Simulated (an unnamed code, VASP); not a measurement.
**TaN in VASP and in the unnamed code**

```
CELL_PARAMETERS angstrom
0.00000 4.41727 -4.41727
4.41727 4.41727 0.00000
4.41727 0.00000 -4.41727
ATOMIC_POSITIONS crystal
Ta 0.25000 0.75000 0.25000
Ta 0.25000 0.25000 0.25000
Ta 0.75000 0.75000 0.25000
Ta 0.75000 0.25000 0.25000
Ta 0.25000 0.75000 0.75000
Ta 0.25000 0.25000 0.75000
Ta 0.75000 0.75000 0.75000
Ta 0.75000 0.25000 0.75000
N 0.00000 0.00000 0.50000
N 0.00000 0.50000 0.50000
N 0.50000 0.00000 0.50000
N 0.50000 0.50000 0.50000
N 0.00000 0.00000 0.00000
N 0.00000 0.50000 0.00000
N 0.50000 0.00000 0.00000
N 0.50000 0.50000 0.00000
```

Alike in both runs: task single point; functional PBE; k mesh 8 × 8 × 8; occupations gaussian, width 0.1 eV; no spin polarisation.

|  | VASP | unnamed code |
| --- | --- | --- |
| version | VASP 6.6.1 | unnamed code |
| potentials or method | VASP PAW PBE potentials, release 64 (Ta_pv, N) | scalar-relativistic, plane waves, PAW |
| plane-wave cutoff (eV) | 520 | 420 |
| valence electrons in the cell | 128 | 144 |

```csv
,VASP,unnamed code,unnamed code less VASP
gap on the k mesh at the Fermi level (eV),none,none,-
pressure (GPa),0.8,0.0,-0.81
```

A gap of «none» marks a metal or a gap that the smearing closes. The functional is the same, so the differences come from potentials, cutoffs and numerics. VASP's potentials hold 128 valence electrons a cell and the unnamed code's 144, so a difference there can come from the potentials and not from the codes.

Spin-orbit coupling is off throughout.

Cost of the runs:

- unnamed code: 10 s of wall time on 4 threads of an Arm Neoverse V2, started by `dft run input.yaml --threads 4 --pin off --max-ram 10240MiB --backend cpu --events-out ev --progress --plain --runs-dir out`.

Each time is that of a single run on a host shared with other jobs, which can slow it. A time includes anything else that the run computed. The unnamed code was a development build. These times show the scale of the cost.
